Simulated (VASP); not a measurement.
# YbSe2 (I4/mmm) in VASP: single point with PBEsol

Aim: the single point of YbSe2 with PBEsol.

Everything below comes from runs of VASP 6.6.1. Logs are shortened: lines on timing, memory, paths and dates and some standing lists are left out, and cuts for length are marked.

### Step 1. The cell of the first run

The structure is tetragonal, space group I4/mmm (No. 139). Conventional cell: a = 4.724 Å, b = 4.724 Å, c = 6.747 Å, α = 90.00°, β = 90.00°, γ = 90.00°. Within 3.8 Å of Yb (site symmetry 4/mmm) lie 8 Se at 2.90 Å. Within 3.8 Å of Se (site symmetry -4m2) lie 4 Yb at 2.90 Å and 6 Se at 3.34 to 3.37 Å.

### Step 2. Single point, PBEsol, collinear spin

The input, INCAR:

```
SYSTEM = YbSe2
ALGO = Normal
EDIFF = 1E-7
ENCUT = 520
GGA = PS
ISIF = 2
ISMEAR = 0
ISPIN = 2
LASPH = .TRUE.
LCHARG = .FALSE.
LMAXMIX = 6
LORBIT = 11
LREAL = .FALSE.
LWAVE = .FALSE.
MAGMOM = 0.05 0 0
NBANDS = 29
NELM = 150
PREC = Accurate
SIGMA = 0.05
```

The input, KPOINTS:

```
k-points
0
G
  8 8 8
  0 0 0
```

The input, POSCAR:

```
YbSe2
1.0
    0.0000000000      3.3402948047      3.3402948047
    3.3736977527      0.0000000000      3.3402948047
    3.3736977527      3.3402948047      0.0000000000
Yb Se
1 2
Direct
    0.0000000000      0.0000000000      0.0000000000
    0.2500000000      0.2500000000      0.2500000000
    0.7500000000      0.7500000000      0.7500000000
```

Potentials or basis: VASP PAW PBE potentials, release 64 (Yb, Se).

The run is started by

```bash
> cat potpaw_PBE.64/Yb/POTCAR potpaw_PBE.64/Se/POTCAR > POTCAR
> mpirun -np 1 vasp_std > vasp.out
```

OUTCAR:

```text
SYSTEM = YbSe2
   EDIFF = 1E-7
   ENCUT = 520
   GGA = PS
   ISIF = 2
   ISMEAR = 0
   ISPIN = 2
   LASPH = .TRUE.
   LORBIT = 11
   LREAL = .FALSE.
   NELM = 150
   PREC = Accurate

 ion  position               nearest neighbor table
   1  0.000  0.000  0.000-   3 2.90   3 2.90   2 2.90   2 2.90   3 2.90   2 2.90   3 2.90   2 2.90

   2  0.250  0.250  0.250-   1 2.90   1 2.90   1 2.90   1 2.90
   3  0.750  0.750  0.750-   1 2.90   1 2.90   1 2.90   1 2.90

  LATTYP: Found a body centered tetragonal cell.
 ALAT       =     4.7238902151
 C/A-ratio  =     1.4283556980

  Lattice vectors:

 A1 = (   3.3736977527,   0.0000000000,   3.3402948047)
 A2 = (   3.3736977527,   0.0000000000,  -3.3402948047)
 A3 = (  -3.3736977527,   3.3402948047,   0.0000000000)

Analysis of symmetry for initial positions (statically):
=====================================================================
 Subroutine PRICEL returns:
 Original cell was already a primitive cell.

 Routine SETGRP: Setting up the symmetry group for a
 body centered tetragonal supercell.

 Subroutine GETGRP returns: Found 16 space group operations
 (whereof 16 operations were pure point group operations)
 out of a pool of 16 trial point group operations.

The static configuration has the point symmetry D_4h.

Analysis of symmetry for dynamics (positions and initial velocities):
=====================================================================
 Subroutine PRICEL returns:
 Original cell was already a primitive cell.

 Routine SETGRP: Setting up the symmetry group for a
 body centered tetragonal supercell.

 Subroutine GETGRP returns: Found 16 space group operations
 (whereof 16 operations were pure point group operations)
 out of a pool of 16 trial point group operations.

The dynamic configuration has the point symmetry D_4h.

Analysis of structural, dynamic, and magnetic symmetry:
=====================================================================
 Subroutine PRICEL returns:
 Original cell was already a primitive cell.

 Routine SETGRP: Setting up the symmetry group for a
 body centered tetragonal supercell.

 Subroutine GETGRP returns: Found 16 space group operations
 (whereof 16 operations were pure point group operations)
 out of a pool of 16 trial point group operations.

The overall configuration has the point symmetry D_4h.

 Subroutine INISYM returns: Found 16 space group operations
 (whereof 16 operations are pure point group operations),
 and found     1 'primitive' translations

----------------------------------------------------------------------------------------

                                     Primitive cell

  volume of cell :      75.2845

  direct lattice vectors                    reciprocal lattice vectors
     0.000000000  3.340294805  3.340294805    -0.148205333  0.149687387  0.149687387
     3.373697753  0.000000000  3.340294805     0.148205333 -0.149687387  0.149687387
     3.373697753  3.340294805  0.000000000     0.148205333  0.149687387 -0.149687387

  length of vectors
     4.723890215  4.747568421  4.747568421     0.258413328  0.258413328  0.258413328

  position of ions in fractional coordinates (direct lattice)
     0.000000000  0.000000000  0.000000000
     0.250000000  0.250000000  0.250000000
     0.750000000  0.750000000  0.750000000

  ion indices of the primitive-cell ions
   primitive index   ion index
                 1           1
                 2           2
                 3           3

----------------------------------------------------------------------------------------

 KPOINTS: k-points

Automatic generation of k-mesh.
 Grid dimensions read from file:
 generate k-points for:    8    8    8

 Generating k-lattice:

  Cartesian coordinates                     Fractional coordinates (reciprocal lattice)
    -0.018525667  0.018710923  0.018710923     0.125000000  0.000000000  0.000000000
     0.018525667 -0.018710923  0.018710923     0.000000000  0.125000000  0.000000000
     0.018525667  0.018710923 -0.018710923     0.000000000  0.000000000  0.125000000

  Length of vectors
     0.032301666  0.032301666  0.032301666

  Shift w.r.t. Gamma in fractional coordinates (k-lattice)
     0.000000000  0.000000000  0.000000000

 Subroutine IBZKPT returns following result:
 ===========================================

 Found     59 irreducible k-points:

 Following reciprocal coordinates:
            Coordinates               Weight
  0.000000  0.000000  0.000000      1.000000
  0.125000  0.000000  0.000000      8.000000
  0.250000  0.000000  0.000000      8.000000
  0.375000  0.000000  0.000000      8.000000
  0.500000  0.000000  0.000000      4.000000
  0.125000  0.125000  0.000000      4.000000
[... 16 lines left out ...]
  0.250000  0.125000  0.125000      4.000000
  0.375000  0.125000  0.125000      8.000000
 [... further k-points ...]
   k-points           NKPTS =     59   k-points in BZ     NKDIM =     59   number of bands    NBANDS=     29
   number of dos      NEDOS =    301   number of ions     NIONS =      3
   total plane-waves  NPLWV =  46656
   dimension x,y,z NGX =    36 NGY =   36 NGZ =   36
   dimension x,y,z NGXF=    72 NGYF=   72 NGZF=   72
   ions per type =               1   2
   NGX,Y,Z   is equivalent  to a cutoff of  12.67, 12.61, 12.61 a.u.
   NGXF,Y,Z  is equivalent  to a cutoff of  25.34, 25.21, 25.21 a.u.
 SYSTEM =  YbSe2
   PREC   = accura    normal or accurate (medium, high low for compatibility)
   ISTART =      0    job   : 0-new  1-cont  2-samecut
   ICHARG =      2    charge: 1-file 2-atom 10-const
   ISPIN  =      2    spin polarized calculation?
   LNONCOLLINEAR =      F non collinear calculations
   LSORBIT =      F    spin-orbit coupling
   LASPH  =      T    aspherical Exc in radial PAW
   ENCUT  =  520.0 eV  38.22 Ry    6.18 a.u.   8.78  8.83  8.83*2*pi/ulx,y,z
   NELM   =    150;   NELMIN=  2; NELMDL= -5     # of ELM steps
   EDIFF  = 0.1E-06   stopping-criterion for ELM
   LREAL  =      F    real-space projection
   EDIFFG = 0.1E-05   stopping-criterion for IOM
   NSW    =      0    number of steps for IOM
   IBRION =     -1    ionic relax: 0-MD 1-quasi-New 2-CG
   NFREE  =      0    steps in history (QN), initial steepest desc. (CG)
   ISIF   =      2    stress and relaxation
   ISYM   =      2    0-nonsym 1-usesym 2-fastsym
   POTIM  = 0.5000    time-step for ionic-motion
   TEBEG  =    0.0;   TEEND  =   0.0 temperature during run
   PSTRESS=    0.0 pullay stress
   NELECT =      36.0000    total number of electrons
   NUPDOWN=      -1.0000    fix difference up-down
   EMIN   =  10.00;   EMAX   =-10.00  energy-range for DOS
   EFERMI =   0.00;   METHOD = LEGACY
   ISMEAR =     0;   SIGMA  =   0.05  broadening in eV -4-tet -1-fermi 0-gaus
   EFERMI_NEDOS =   21; number of points for ismear=-14 and -15
   IALGO  =     38    algorithm
   IMIX   =      4    mixing-type and parameters
     AMIX     =   0.40;   BMIX     =  1.00
     AMIX_MAG =   1.60;   BMIX_MAG =  1.00
  volume/ion in A,a.u.               =      25.09       169.35
  Fermi-wavevector in a.u.,A,eV,Ry     =   1.280188  2.419204 22.298333  1.638881
  Thomas-Fermi vector in A             =   2.412630
   LORBIT       =     11    0 simple, 1 ext, 2 COOP (PROOUT), +10 PAW based schemes
   GGA     = PS    functional components
   LHFCALC =     F    Hartree Fock is set to
   AEXX    =    0.0000 exact exchange contribution
   IVDW    =     0    specifies the selected vdW correction
   LEPSILON=     F    determine dielectric tensor
   LRPA    =     F    only Hartree local field effects (RPA)
 spin polarized calculation
 Gauss-broadening in eV      SIGMA  =   0.05
  energy-cutoff  :      520.00
  volume of cell :       75.28
 maximum number of plane-waves:      2053
   NGX = 17   NGY = 17   NGZ = 17

 number of electron      36.0000011 magnetization      -0.0001413

 number of electron      36.0000011 magnetization       0.0000481

 Free energy of the ion-electron system (eV)
  ---------------------------------------------------
  ext. energy  EPLUGINS =         0.00000000
  ---------------------------------------------------
  free energy    TOTEN  =       -14.98271988 eV

  energy without entropy =      -14.97919019  energy(sigma->0) =      -14.98095504

 E-fermi :   2.4692     XC(G=0):  -9.9934

 val. band max:        2.4582400474   @ k =   0.5000  -0.3750   0.1250
 cond. band min:       2.4751218600   @ k =  -0.1250   0.3750   0.2500
 fundamental gap:      0.0168818125
 Fermi energy:         2.4692233905

 spin component 1

 k-point     1 :       0.0000    0.0000    0.0000
  band No.  band energies     occupation
      1     -48.7653      1.00000
      2     -20.9861      1.00000
      3     -20.9832      1.00000
      4     -20.9832      1.00000
      5     -10.9393      1.00000
      6      -8.4559      1.00000
[... 21 lines left out ...]
     28      10.9503      0.00000
     29      12.4917      0.00000
[... 705 lines left out ...]
 k-point    24 :       0.3750    0.1250    0.1250
  band No.  band energies     occupation
      1     -48.7649      1.00000
      2     -21.0219      1.00000
      3     -20.9969      1.00000
      4     -20.9875      1.00000
      5     -10.3300      1.00000
      6      -9.0607      1.00000
[... 21 lines left out ...]
     28      12.2569      0.00000
     29      13.6866      0.00000

 [... further k-points ...]

 spin component 2

 k-point     1 :       0.0000    0.0000    0.0000
  band No.  band energies     occupation
      1     -48.7651      1.00000
      2     -20.9860      1.00000
      3     -20.9831      1.00000
      4     -20.9831      1.00000
      5     -10.9394      1.00000
      6      -8.4561      1.00000
[... 21 lines left out ...]
     28      10.9503      0.00000
     29      12.4917      0.00000
[... 705 lines left out ...]
 k-point    24 :       0.3750    0.1250    0.1250
  band No.  band energies     occupation
      1     -48.7647      1.00000
      2     -21.0218      1.00000
      3     -20.9968      1.00000
      4     -20.9874      1.00000
      5     -10.3302      1.00000
      6      -9.0608      1.00000
[... 21 lines left out ...]
     28      12.2569      0.00000
     29      13.6866      0.00000

 [... further k-points ...]
[... 5 lines left out ...]
  --------------------------------------------------------------------------------------
  -------------------------------------------------------------------------------------
  Total        0.2875109     -0.5282429     -0.5282429      0.0000000      0.0000000      0.0000000
  in kB        6.1187002    -11.2418690    -11.2418690      0.0000000      0.0000000      0.0000000
  external PRESSURE =      -5.4550126 kB  Pullay stress =       0.0000000 kB

 VOLUME and BASIS-vectors are now :
 -----------------------------------------------------------------------------
  energy-cutoff  :      520.00
  volume of cell :       75.28
      direct lattice vectors                 reciprocal lattice vectors
     0.000000000  3.340294805  3.340294805    -0.148205333  0.149687387  0.149687387
     3.373697753  0.000000000  3.340294805     0.148205333 -0.149687387  0.149687387
     3.373697753  3.340294805  0.000000000     0.148205333  0.149687387 -0.149687387

 POSITION                                       TOTAL-FORCE (eV/Angst)
 -----------------------------------------------------------------------------------
      0.00000      0.00000      0.00000         0.000000      0.000000     -0.000000
      1.68685      1.67015      1.67015        -0.000000     -0.000000      0.000000
      5.06055      5.01044      5.01044         0.000000     -0.000000     -0.000000
 -----------------------------------------------------------------------------------
    total drift:                               -0.000000      0.000000      0.000000

  FREE ENERGIE OF THE ION-ELECTRON SYSTEM (eV)
  ---------------------------------------------------
  free  energy   TOTEN  =       -14.9827198807 eV

  energy  without entropy=      -14.9791901899  energy(sigma->0) =      -14.98095504

 total charge

# of ion       s       p       d       f       tot
--------------------------------------------------
    1        2.134   6.038   0.465  13.443  22.081
    2        1.475   2.316   0.022   0.000   3.813
    3        1.475   2.316   0.022   0.000   3.813
--------------------------------------------------
tot          5.085  10.670   0.510  13.443  29.708

 magnetization (x)

# of ion       s       p       d       f       tot
--------------------------------------------------
    1        0.000  -0.000  -0.000   0.000   0.000
    2       -0.000  -0.000  -0.000   0.000  -0.000
    3       -0.000  -0.000  -0.000   0.000  -0.000
--------------------------------------------------
tot         -0.000  -0.000  -0.000   0.000   0.000
```

Wall time 13 min (1 thread of Intel Xeon Platinum 8259CL at 2.50GHz (Skylake/Cascade Lake), shared host); peak memory 0.39 GiB.

What came out:

- Free energy: -14.9827 eV
- Pressure: -0.5 GPa
- Band gap on the k mesh: zero (filled and empty bands overlap)
- Net moment: 0.00 μB per cell
- Valence electrons inside the program's atomic spheres: Yb 22.08; Se 3.81

Stress tensor (GPa, compression positive):
```
 0.61  0.00  0.00
 0.00 -1.12  0.00
 0.00  0.00 -1.12
```

Caveat: the PAW data sets were made with another functional, which shifts forces and pressure a little; spin-orbit coupling is left out, which moves the levels of the heavy elements. With open d or f shells a metallic result of PBEsol can be an artefact of self-interaction; +U or a hybrid may open a gap.
